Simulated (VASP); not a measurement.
# Fe (Fmmm) in VASP: notebook

The runs below take Fe through single point, with PBE.

Everything below comes from runs of VASP 6.6.1. Logs are shortened: lines on timing, memory, paths and dates and some standing lists are left out, and cuts for length are marked.

## Step 1: The cell of the first run

Symmetry: Fmmm, No. 69, orthorhombic system. The conventional cell has a = 2.997 Å, b = 3.883 Å, c = 3.930 Å, α = 90.00°, β = 90.00°, γ = 90.00°. Fe (site symmetry mmm) has 14 Fe at 2.45 to 3.00 Å within 3.2 Å.

## Step 2: Single point, PBE, collinear spin, ferromagnetic start

Contents of INCAR:

```
ALGO = Fast
EDIFF = 1E-6
ENCUT = 520
GGA = PE
ISIF = 2
ISMEAR = 0
ISPIN = 2
LASPH = True
LCHARG = True
LELF = True
LMAXMIX = 4
LORBIT = 11
LREAL = False
LVHAR = True
LWAVE = False
MAGMOM = 3
NBANDS = 14
NELM = 150
PREC = Accurate
SIGMA = 0.023
```

Contents of KPOINTS:

```
k-points
0
Gamma
  13 13 13
```

Contents of POSCAR:

```
Fe
1.0
    0.0000000000      1.9417396906      1.9651051623
    1.4984397099      0.0000000000      1.9651051623
    1.4984397099      1.9417396906      0.0000000000
Fe
1
Direct
    0.0000000000      0.0000000000      0.0000000000
```

Potentials or basis: VASP PAW PBE potentials, release 64 (Fe).

On the command line:

```sh
cat potpaw_PBE.64/Fe/POTCAR > POTCAR
mpirun -np 1 vasp_std > vasp.out
```

OUTCAR:

```text
EDIFF = 1E-6
   ENCUT = 520
   GGA = PE
   ISIF = 2
   ISMEAR = 0
   ISPIN = 2
   LASPH = True
   LORBIT = 11
   LREAL = False
   NELM = 150
   PREC = Accurate

 ion  position               nearest neighbor table
   1  0.000  0.000  0.000-

  LATTYP: Found a face centered orthorhombic cell.
 ALAT       =     2.9968794198
 B/A-ratio  =     1.2958410524
 C/A-ratio  =     1.3114342535

  Lattice vectors:

 A1 = (   0.0000000000,   1.9417396906,   1.9651051623)
 A2 = (   1.4984397099,   0.0000000000,   1.9651051623)
 A3 = (   1.4984397099,   1.9417396906,   0.0000000000)

Analysis of symmetry for initial positions (statically):
=====================================================================
 Subroutine PRICEL returns:
 Original cell was already a primitive cell.

 Routine SETGRP: Setting up the symmetry group for a
 face centered orthorhombic supercell.

 Subroutine GETGRP returns: Found  8 space group operations
 (whereof  8 operations were pure point group operations)
 out of a pool of  8 trial point group operations.

The static configuration has the point symmetry D_2h.

Analysis of symmetry for dynamics (positions and initial velocities):
=====================================================================
 Subroutine PRICEL returns:
 Original cell was already a primitive cell.

 Routine SETGRP: Setting up the symmetry group for a
 face centered orthorhombic supercell.

 Subroutine GETGRP returns: Found  8 space group operations
 (whereof  8 operations were pure point group operations)
 out of a pool of  8 trial point group operations.

The dynamic configuration has the point symmetry D_2h.

Analysis of structural, dynamic, and magnetic symmetry:
=====================================================================
 Subroutine PRICEL returns:
 Original cell was already a primitive cell.

 Routine SETGRP: Setting up the symmetry group for a
 face centered orthorhombic supercell.

 Subroutine GETGRP returns: Found  8 space group operations
 (whereof  8 operations were pure point group operations)
 out of a pool of  8 trial point group operations.

The overall configuration has the point symmetry D_2h.

 Subroutine INISYM returns: Found  8 space group operations
 (whereof  8 operations are pure point group operations),
 and found     1 'primitive' translations

----------------------------------------------------------------------------------------

                                     Primitive cell

  volume of cell :      11.4353

  direct lattice vectors                    reciprocal lattice vectors
     0.000000000  1.941739691  1.965105162    -0.333680426  0.257501045  0.254439309
     1.498439710  0.000000000  1.965105162     0.333680426 -0.257501045  0.254439309
     1.498439710  1.941739691  0.000000000     0.333680426  0.257501045 -0.254439309

  length of vectors
     2.762605894  2.471226388  2.452687218     0.492329947  0.492329947  0.492329947

  position of ions in fractional coordinates (direct lattice)
     0.000000000  0.000000000  0.000000000

  ion indices of the primitive-cell ions
   primitive index   ion index
                 1           1

----------------------------------------------------------------------------------------

 KPOINTS: k-points

Automatic generation of k-mesh.
 Grid dimensions read from file:
 generate k-points for:   13   13   13

 Generating k-lattice:

  Cartesian coordinates                     Fractional coordinates (reciprocal lattice)
    -0.025667725  0.019807773  0.019572255     0.076923077  0.000000000  0.000000000
     0.025667725 -0.019807773  0.019572255     0.000000000  0.076923077 -0.000000000
     0.025667725  0.019807773 -0.019572255     0.000000000 -0.000000000  0.076923077

  Length of vectors
     0.037871534  0.037871534  0.037871534

  Shift w.r.t. Gamma in fractional coordinates (k-lattice)
     0.000000000  0.000000000  0.000000000

 Subroutine IBZKPT returns following result:
 ===========================================

 Found    343 irreducible k-points:

 Following reciprocal coordinates:
            Coordinates               Weight
  0.000000  0.000000  0.000000      1.000000
  0.076923  0.000000 -0.000000      8.000000
  0.153846 -0.000000  0.000000      8.000000
  0.230769 -0.000000 -0.000000      8.000000
  0.307692 -0.000000  0.000000      8.000000
  0.384615  0.000000  0.000000      8.000000
[... 16 lines left out ...]
  0.384615  0.153846  0.000000      8.000000
  0.461538  0.153846 -0.000000      8.000000
 [... further k-points ...]
   k-points           NKPTS =    343   k-points in BZ     NKDIM =    343   number of bands    NBANDS=     14
   number of dos      NEDOS =    301   number of ions     NIONS =      1
   total plane-waves  NPLWV =   7776
   dimension x,y,z NGX =    24 NGY =   18 NGZ =   18
   dimension x,y,z NGXF=    48 NGYF=   36 NGZF=   36
   ions per type =               1
   NGX,Y,Z   is equivalent  to a cutoff of  14.44, 12.11, 12.20 a.u.
   NGXF,Y,Z  is equivalent  to a cutoff of  28.89, 24.22, 24.40 a.u.
 SYSTEM =  unknown system
   PREC   = accura    normal or accurate (medium, high low for compatibility)
   ISTART =      0    job   : 0-new  1-cont  2-samecut
   ICHARG =      2    charge: 1-file 2-atom 10-const
   ISPIN  =      2    spin polarized calculation?
   LNONCOLLINEAR =      F non collinear calculations
   LSORBIT =      F    spin-orbit coupling
   LASPH  =      T    aspherical Exc in radial PAW
   ENCUT  =  520.0 eV  38.22 Ry    6.18 a.u.   5.14  4.59  4.56*2*pi/ulx,y,z
   NELM   =    150;   NELMIN=  2; NELMDL= -5     # of ELM steps
   EDIFF  = 0.1E-05   stopping-criterion for ELM
   LREAL  =      F    real-space projection
   EDIFFG = 0.1E-04   stopping-criterion for IOM
   NSW    =      0    number of steps for IOM
   IBRION =     -1    ionic relax: 0-MD 1-quasi-New 2-CG
   NFREE  =      0    steps in history (QN), initial steepest desc. (CG)
   ISIF   =      2    stress and relaxation
   ISYM   =      2    0-nonsym 1-usesym 2-fastsym
   POTIM  = 0.5000    time-step for ionic-motion
   TEBEG  =    0.0;   TEEND  =   0.0 temperature during run
   PSTRESS=    0.0 pullay stress
   NELECT =       8.0000    total number of electrons
   NUPDOWN=      -1.0000    fix difference up-down
   EMIN   =  10.00;   EMAX   =-10.00  energy-range for DOS
   EFERMI =   0.00;   METHOD = LEGACY
   ISMEAR =     0;   SIGMA  =   0.02  broadening in eV -4-tet -1-fermi 0-gaus
   EFERMI_NEDOS =   21; number of points for ismear=-14 and -15
   IALGO  =     68    algorithm
   IMIX   =      4    mixing-type and parameters
     AMIX     =   0.40;   BMIX     =  1.00
     AMIX_MAG =   1.60;   BMIX_MAG =  1.00
  volume/ion in A,a.u.               =      11.44        77.17
  Fermi-wavevector in a.u.,A,eV,Ry     =   1.453303  2.746344 28.736719  2.112089
  Thomas-Fermi vector in A             =   2.570585
   LORBIT       =     11    0 simple, 1 ext, 2 COOP (PROOUT), +10 PAW based schemes
   GGA     = PE    functional components
   LHFCALC =     F    Hartree Fock is set to
   AEXX    =    0.0000 exact exchange contribution
   IVDW    =     0    specifies the selected vdW correction
   LEPSILON=     F    determine dielectric tensor
   LRPA    =     F    only Hartree local field effects (RPA)
 spin polarized calculation
 RMM-DIIS sequential band-by-band and
 Gauss-broadening in eV      SIGMA  =   0.02
  energy-cutoff  :      520.00
  volume of cell :       11.44
 maximum number of plane-waves:       337
 NGX is ok and might be reduce to    24

 number of electron       8.0000000 magnetization       2.1907076

 Free energy of the ion-electron system (eV)
  ---------------------------------------------------
  ext. energy  EPLUGINS =         0.00000000
  ---------------------------------------------------
  free energy    TOTEN  =        -8.22116768 eV

  energy without entropy =       -8.22079651  energy(sigma->0) =       -8.22098210

 E-fermi :   5.7903     XC(G=0): -13.0783

 val. band max:        5.7897169302   @ k =  -0.3846   0.1538   0.0769
 cond. band min:       5.7916790392   @ k =   0.0000   0.4615   0.4615
 fundamental gap:      0.0019621090
 Fermi energy:         5.7902907952

 spin component 1

 k-point     1 :       0.0000    0.0000    0.0000
  band No.  band energies     occupation
      1      -2.6328      1.00000
      2       3.3371      1.00000
      3       3.4186      1.00000
      4       3.7484      1.00000
      5       4.4401      1.00000
      6       4.8253      1.00000
      7      29.6410      0.00000
      8      31.1192      0.00000
      9      31.3770      0.00000
     10      35.2909      0.00000
     11      36.3656      0.00000
     12      36.6163      0.00000
     13      37.1451      0.00000
     14      37.2393      0.00000

 k-point     2 :       0.0769    0.0000   -0.0000
  band No.  band energies     occupation
      1      -2.3953      1.00000
      2       3.3499      1.00000
      3       3.4280      1.00000
      4       3.7896      1.00000
      5       4.4042      1.00000
      6       4.7980      1.00000
      7      28.6410      0.00000
      8      30.3263      0.00000
      9      31.0634      0.00000
     10      34.4624      0.00000
     11      35.4677      0.00000
     12      36.1288      0.00000
     13      36.6174      0.00000
     14      38.9410      0.00000
[... 343 lines left out ...]
      1       0.8901      1.00000
      2       2.7872      1.00000
      3       3.0078      1.00000
      4       4.3881      1.00000
      5       5.0667      1.00000
      6       5.9007      0.00000
      7      18.6687      0.00000
      8      22.4064      0.00000
      9      26.7728      0.00000
     10      31.2910      0.00000
     11      34.8573      0.00000
     12      38.2328      0.00000
     13      42.0507      0.00000
     14      44.8246      0.00000

 k-point    24 :       0.4615    0.1538   -0.0000
  band No.  band energies     occupation
      1       1.3103      1.00000
      2       2.6442      1.00000
      3       3.4235      1.00000
      4       4.4645      1.00000
      5       5.1921      1.00000
      6       7.0654      0.00000
      7      15.5263      0.00000
      8      21.3618      0.00000
      9      26.0106      0.00000
     10      31.6696      0.00000
     11      34.9347      0.00000
     12      38.3590      0.00000
     13      44.6988      0.00000
     14      46.3298      0.00000

 [... further k-points ...]

 spin component 2

 k-point     1 :       0.0000    0.0000    0.0000
  band No.  band energies     occupation
      1      -2.4751      1.00000
      2       5.1524      1.00000
      3       5.3153      1.00000
      4       5.8039      0.20208
      5       7.0683      0.00000
      6       7.6793      0.00000
      7      29.3479      0.00000
      8      30.8918      0.00000
      9      31.1904      0.00000
     10      35.6330      0.00000
     11      36.3691      0.00000
     12      37.6600      0.00000
     13      37.7787      0.00000
     14      37.8528      0.00000

 k-point     2 :       0.0769    0.0000   -0.0000
  band No.  band energies     occupation
      1      -2.2364      1.00000
      2       5.1638      1.00000
      3       5.3227      1.00000
      4       5.8388      0.00143
      5       7.0181      0.00000
      6       7.6443      0.00000
      7      28.5950      0.00000
      8      30.1718      0.00000
      9      30.9557      0.00000
     10      34.9577      0.00000
     11      35.9978      0.00000
     12      36.7974      0.00000
     13      36.9270      0.00000
     14      39.6675      0.00000
[... 343 lines left out ...]
      1       1.3943      1.00000
      2       4.4746      1.00000
      3       4.6590      1.00000
      4       6.8999      0.00000
      5       7.7351      0.00000
      6       7.9403      0.00000
      7      19.4196      0.00000
      8      22.9216      0.00000
      9      27.3314      0.00000
     10      31.4184      0.00000
     11      35.2283      0.00000
     12      38.7133      0.00000
     13      42.4456      0.00000
     14      45.1108      0.00000

 k-point    24 :       0.4615    0.1538   -0.0000
  band No.  band energies     occupation
      1       2.2961      1.00000
      2       4.4010      1.00000
      3       4.7118      1.00000
      4       6.9287      0.00000
      5       7.8422      0.00000
      6       8.8444      0.00000
      7      16.4816      0.00000
      8      21.8898      0.00000
      9      26.5037      0.00000
     10      31.8351      0.00000
     11      35.3061      0.00000
     12      38.8573      0.00000
     13      44.8330      0.00000
     14      46.9268      0.00000

 [... further k-points ...]

------------------------ aborting loop because EDIFF is reached ----------------------------------------

  FORCE on cell =-STRESS in cart. coord.  units (eV):
  Direction    XX          YY          ZZ          XY          YZ          ZX
  --------------------------------------------------------------------------------------
  -------------------------------------------------------------------------------------
  Total       -0.4701303      0.1037250      0.0571443     -0.0000000      0.0000000      0.0000000
  in kB      -65.8692584     14.5327492      8.0064083     -0.0000000      0.0000000      0.0000000
  external PRESSURE =     -14.4433670 kB  Pullay stress =       0.0000000 kB

 VOLUME and BASIS-vectors are now :
 -----------------------------------------------------------------------------
  energy-cutoff  :      520.00
  volume of cell :       11.44
      direct lattice vectors                 reciprocal lattice vectors
     0.000000000  1.941739691  1.965105162    -0.333680426  0.257501045  0.254439309
     1.498439710  0.000000000  1.965105162     0.333680426 -0.257501045  0.254439309
     1.498439710  1.941739691  0.000000000     0.333680426  0.257501045 -0.254439309

 POSITION                                       TOTAL-FORCE (eV/Angst)
 -----------------------------------------------------------------------------------
      0.00000      0.00000      0.00000        -0.000000      0.000000      0.000000
 -----------------------------------------------------------------------------------
    total drift:                                0.000000     -0.000000     -0.000000

  FREE ENERGIE OF THE ION-ELECTRON SYSTEM (eV)
  ---------------------------------------------------
  free  energy   TOTEN  =        -8.2211676831 eV

  energy  without entropy=       -8.2207965132  energy(sigma->0) =       -8.22098210

 total charge

# of ion       s       p       d       tot
------------------------------------------
    1        0.484   0.535   6.236   7.256

 magnetization (x)

# of ion       s       p       d       tot
------------------------------------------
    1       -0.015  -0.057   2.263   2.190
```

It took 2.8 min on 1 thread of Intel Xeon 8259CL, shared host; peak memory 0.2 GiB.

Results:

```
Free energy                                           : -8.2212 eV
Pressure                                              : -1.4 GPa
Net moment                                            : 2.19 μB per cell
Site moments                                          : Fe +2.19 μB
Valence electrons inside the program's atomic spheres : Fe 7.26
```

Stress tensor (GPa, compression positive):
```
-6.59  0.00  0.00
 0.00  1.45  0.00
 0.00  0.00  0.80
```

Levels at points of the mesh, in eV from the Fermi level:
Spin up:
```csv
k point,band 1,band 2,band 3,band 4,band 5,band 6,band 7,band 8,band 9,band 10
"(0.00, 0.00, 0.00)",-8.42,-2.45,-2.37,-2.04,-1.35,-0.96,23.85,25.33,25.59,29.50
```
Spin down:
```tsv
k point	band 1	band 2	band 3	band 4	band 5	band 6	band 7	band 8
(0.00, 0.00, 0.00)	-8.27	-0.64	-0.47	0.01	1.28	1.89	23.56	25.10
```

Caveat: the stress differs along the axes, from -7 to 1 GPa.

[end of part 1 of 2]
